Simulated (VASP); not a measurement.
# AlNi (Pm-3m) in VASP: notebook, part 2 of 2

VASP 6.6.1. The steps go on from the part before.

## Step 4: Single point, LDA

This run uses another cell than the first one, of 11.36 Å³/atom.

Contents of INCAR:

```
SYSTEM = AlNi
  ALGO = Normal
  EDIFF = 1E-6
  ENCUT = 600
  GGA_COMPAT = .FALSE.
  ISIF = 2
  ISMEAR = 0
  LASPH = .TRUE.
  LCHARG = .TRUE.
  LELF = .TRUE.
  LREAL = .FALSE.
  LVHAR = .TRUE.
  LWAVE = .FALSE.
  NBANDS = 14
  NELM = 120
  PREC = Accurate
  SIGMA = 0.1
```

Contents of KPOINTS:

```
k-points
0
G
  12 12 12
  0 0 0
```

Contents of POSCAR:

```
AlNi
1.0
    2.8324416043      0.0000000000      0.0000000000
    0.0000000000      2.8324416043      0.0000000000
    0.0000000000      0.0000000000      2.8324416043
Al Ni
1 1
Direct
    0.5000000000      0.5000000000      0.5000000000
    0.0000000000      0.0000000000      0.0000000000
```

Potentials or basis: VASP PAW LDA potentials, release 64 (Al, Ni).

The run is started by

```
> cat potpaw_LDA.64/Al/POTCAR potpaw_LDA.64/Ni/POTCAR > POTCAR
> mpirun -np 1 vasp_std > vasp.out
```

OUTCAR:

```text
SYSTEM = AlNi
   EDIFF = 1E-6
   ENCUT = 600
   ISIF = 2
   ISMEAR = 0
   LASPH = .TRUE.
   LREAL = .FALSE.
   NELM = 120
   PREC = Accurate

 ion  position               nearest neighbor table
   1  0.500  0.500  0.500-   2 2.45   2 2.45   2 2.45   2 2.45   2 2.45   2 2.45   2 2.45   2 2.45

   2  0.000  0.000  0.000-   1 2.45   1 2.45   1 2.45   1 2.45   1 2.45   1 2.45   1 2.45   1 2.45

  LATTYP: Found a simple cubic cell.
 ALAT       =     2.8324416043

  Lattice vectors:

 A1 = (   2.8324416043,   0.0000000000,   0.0000000000)
 A2 = (   0.0000000000,   2.8324416043,   0.0000000000)
 A3 = (   0.0000000000,   0.0000000000,   2.8324416043)

Analysis of symmetry for initial positions (statically):
=====================================================================
 Subroutine PRICEL returns:
 Original cell was already a primitive cell.

 Routine SETGRP: Setting up the symmetry group for a
 simple cubic supercell.

 Subroutine GETGRP returns: Found 48 space group operations
 (whereof 48 operations were pure point group operations)
 out of a pool of 48 trial point group operations.

The static configuration has the point symmetry O_h .

Analysis of symmetry for dynamics (positions and initial velocities):
=====================================================================
 Subroutine PRICEL returns:
 Original cell was already a primitive cell.

 Routine SETGRP: Setting up the symmetry group for a
 simple cubic supercell.

 Subroutine GETGRP returns: Found 48 space group operations
 (whereof 48 operations were pure point group operations)
 out of a pool of 48 trial point group operations.

The dynamic configuration has the point symmetry O_h .

 Subroutine INISYM returns: Found 48 space group operations
 (whereof 48 operations are pure point group operations),
 and found     1 'primitive' translations

----------------------------------------------------------------------------------------

                                     Primitive cell

  volume of cell :      22.7239

[... 120 lines left out ...]
 Gauss-broadening in eV      SIGMA  =   0.10
  energy-cutoff  :      600.00
  volume of cell :       22.72
 maximum number of plane-waves:       772
 NGX is ok and might be reduce to    24

 number of electron      12.9999994 magnetization

 Free energy of the ion-electron system (eV)
  ---------------------------------------------------
  ext. energy  EPLUGINS =         0.00000000
  ---------------------------------------------------
  free energy    TOTEN  =       -12.19612416 eV

  energy without entropy =      -12.19194034  energy(sigma->0) =      -12.19403225

 E-fermi :  10.4853     XC(G=0): -12.5506

 val. band max:       10.4661469716   @ k =   0.5000   0.4167   0.3333
 cond. band min:      10.4979611466   @ k =   0.3333   0.1667   0.0000
 fundamental gap:      0.0318141750
 Fermi energy:        10.4852802589

 k-point     1 :       0.0000    0.0000    0.0000
  band No.  band energies     occupation
      1      -1.0199      2.00000
      2       6.9417      2.00000
      3       6.9417      2.00000
      4       8.7670      2.00000
      5       8.7670      2.00000
      6       8.7670      2.00000
      7      16.1274      0.00000
      8      16.1274      0.00000
      9      16.1274      0.00000
     10      18.8271      0.00000
     11      18.8271      0.00000
     12      24.9350      0.00000
     13      31.8402      0.00000
     14      31.8402      0.00000
[... 377 lines left out ...]
      1       3.7750      2.00000
      2       5.8771      2.00000
      3       7.4157      2.00000
      4       7.8563      2.00000
      5       8.1840      2.00000
      6       8.3354      2.00000
      7       9.8564      2.00000
      8      13.0794      0.00000
      9      15.2232      0.00000
     10      21.8182      0.00000
     11      23.6095      0.00000
     12      24.5278      0.00000
     13      26.6739      0.00000
     14      26.9961      0.00000

 [... further k-points ...]

------------------------ aborting loop because EDIFF is reached ----------------------------------------

  FORCE on cell =-STRESS in cart. coord.  units (eV):
  Direction    XX          YY          ZZ          XY          YZ          ZX
  --------------------------------------------------------------------------------------
  -------------------------------------------------------------------------------------
  Total        0.0586775      0.0586775      0.0586775      0.0000000     -0.0000000     -0.0000000
  in kB        4.1371314      4.1371314      4.1371314      0.0000000     -0.0000000     -0.0000000
  external PRESSURE =       4.1371314 kB  Pullay stress =       0.0000000 kB

 VOLUME and BASIS-vectors are now :
 -----------------------------------------------------------------------------
  energy-cutoff  :      600.00
  volume of cell :       22.72
      direct lattice vectors                 reciprocal lattice vectors
     2.832441604  0.000000000  0.000000000     0.353052292  0.000000000  0.000000000
     0.000000000  2.832441604  0.000000000     0.000000000  0.353052292  0.000000000
     0.000000000  0.000000000  2.832441604     0.000000000  0.000000000  0.353052292

 POSITION                                       TOTAL-FORCE (eV/Angst)
 -----------------------------------------------------------------------------------
      1.41622      1.41622      1.41622         0.000000      0.000000      0.000000
      0.00000      0.00000      0.00000         0.000000      0.000000      0.000000
 -----------------------------------------------------------------------------------
    total drift:                                0.000000      0.000000      0.000000

  FREE ENERGIE OF THE ION-ELECTRON SYSTEM (eV)
  ---------------------------------------------------
  free  energy   TOTEN  =       -12.1961241592 eV

  energy  without entropy=      -12.1919403380  energy(sigma->0) =      -12.19403225
```

stdout:

```text
POSCAR found type information on POSCAR AlNi
 POSCAR found :  2 types and       2 ions
 scaLAPACK will be used
 LDA part: xc-table for (Slater(with rela. corr.)+CA(PZ))
 , standard interpolation
 POSCAR, INCAR and KPOINTS ok, starting setup
 FFT: planning ... GRIDC
 FFT: planning ... GRID_SOFT
 FFT: planning ... GRID
 WAVECAR not read
 entering main loop
```

Run time: 16 s. Hardware: 1 thread of Intel Xeon 8481C, shared host; peak memory 0.15 GiB.

Results:

* Free energy: -12.1961 eV
* Pressure: 0.4 GPa
* Band gap on the k mesh: zero (an odd number of electrons rules out a gap without spin polarisation)

Levels at points of the mesh, in eV from the Fermi level:
```tsv
k point	band 3	band 4	band 5	band 6	band 7	band 8	band 9	band 10	band 11	band 12
(0.00, 0.00, 0.00)	-3.54	-1.72	-1.72	-1.72	5.64	5.64	5.64	8.34	8.34	14.45
(0.50, 0.00, 0.00)	-3.04	-2.47	-2.47	-1.62	-0.74	8.38	10.19	10.19	11.29	11.29
(0.50, 0.50, 0.00)	-3.01	-3.01	-2.30	-2.30	-1.15	1.51	2.68	12.66	15.50	15.50
(0.50, 0.50, 0.50)	-4.41	-1.12	-1.12	1.94	1.94	1.94	4.01	4.67	4.67	4.67
```

## Step 5: Summary

| task | cell | smearing | gap on the mesh (eV) | pressure (GPa) | relaxed volume (Å³/atom) |
| --- | --- | --- | --- | --- | --- |
| relaxation of cell and atoms | relaxed from a = 2.860 Å, 2 atoms | gaussian 0.1 eV | none | 0.0 | 11.38 |
| relaxation of cell and atoms | relaxed from a = 2.832 Å, 2 atoms | fermi-dirac 0.15 eV | none | 0.0 | 11.39 |
| single point | a = 2.832 Å, 2 atoms | gaussian 0.1 eV | none | 0.4 | - |

Alike in all rows: level LDA; potentials or basis VASP PAW LDA potentials, release 64 (Al, Ni); no spin polarisation; k mesh 12 × 12 × 12; cutoff (eV) 600.

Total energies depend on the potentials used, so only differences within one code and one set of settings carry meaning.

The gap in the log of VASP goes by the Fermi energy; the results here count the filled bands.